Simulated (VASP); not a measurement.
Set up this calculation in VASP 6.6.1, as the native input.

| Quantity | Value |
| --- | --- |
| Task | relaxation of cell and atoms |
| Functional | PBE |
| Potentials or basis | VASP PAW PBE potentials, release 64 (Sn_d, Pb_d, O) |
| Cutoff | 600 eV |
| k mesh | 8 × 8 × 2 |
| Occupations | gaussian, width 0.02 eV |
| Spin | no spin polarisation |
| Dipole correction | no |
| Further INCAR settings | ALGO = Normal; EDIFF = 1e-06; IBRION = 2; EDIFFG = -0.01; NSW = 100; ISIF = 3 |

The structure of Sn2PbO3 lies in POSCAR:

```
Sn2PbO3
1.0
    3.9215334681      0.0000000000      0.0000000000
    0.0000000000      3.9215334681      0.0000000000
    0.0000000000      0.0000000000     15.4410748223
Sn Pb O
4 2 6
Direct
    0.0000000000      0.0000000000      0.0816703124
    0.5000000000      0.5000000000      0.2527752052
    0.5000000000      0.5000000000      0.5940474712
    0.5000000000      0.5000000000      0.9338352925
    0.0000000000      0.0000000000      0.4065787750
    0.0000000000      0.0000000000      0.7480111576
    0.0000000000      0.5000000000      0.0042061223
    0.0000000000      0.5000000000      0.3230111990
    0.0000000000      0.5000000000      0.6643235717
    0.5000000000      0.0000000000      0.0042061223
    0.5000000000      0.0000000000      0.3230111990
    0.5000000000      0.0000000000      0.6643235717
```

These files were run (other wordings do the same):

INCAR

```
ALGO     = Normal         # electronic algorithm
EDIFF    = 1E-6           # SCF threshold, eV
EDIFFG   = -0.01          # ionic threshold
ENCUT    = 600            # plane-wave cutoff, eV
GGA      = PE             # functional
IBRION   = 2              # ionic algorithm
ISIF     = 3              # what is computed and relaxed
ISMEAR   = 0              # smearing method
KPAR     = 2            
LASPH    = True           # aspherical terms in the spheres
LCHARG   = False          # write CHGCAR
LREAL    = False          # projectors in reciprocal space
LWAVE    = False          # write WAVECAR
NELM     = 100            # most SCF steps
NSW      = 100            # ionic steps
PREC     = Accurate       # precision mode
SIGMA    = 0.02           # smearing width, eV
```

KPOINTS

```
k-points
0
Gamma
  8 8 2
```

Potentials or basis: VASP PAW PBE potentials, release 64 (Sn_d, Pb_d, O).

Command:

```sh
$ cat potpaw_PBE.64/Sn_d/POTCAR potpaw_PBE.64/Pb_d/POTCAR potpaw_PBE.64/O/POTCAR > POTCAR
$ mpirun -np 2 vasp_std > vasp.out
```

It gave:

| Property | Result |
| --- | --- |
| Relaxed volume | 19.82 Å³/atom |
| Relaxed cell | a = 3.921 Å, b = 3.921 Å, c = 15.470 Å, α = 90.00°, β = 90.00°, γ = 90.00° |
| Space group after relaxing (to 0.1 Å) | P4mm (No. 99) |
| Energy gained by relaxing | 0.1 meV/atom |
| Ionic steps | 4 |
| Pressure after relaxing | 0.0 GPa |
| Largest force after relaxing | 0.010 eV/Å |
| Band gap on the k mesh | 0.77 eV (least direct gap 1.55 eV) |

Caveat: spin-orbit coupling is left out, which moves the levels of the heavy elements.

It took 12 min on 2 MPI ranks on Intel(R) Xeon(R) Platinum 8488C (Sapphire Rapids) (shared host), peak memory 0.7 GiB a rank.
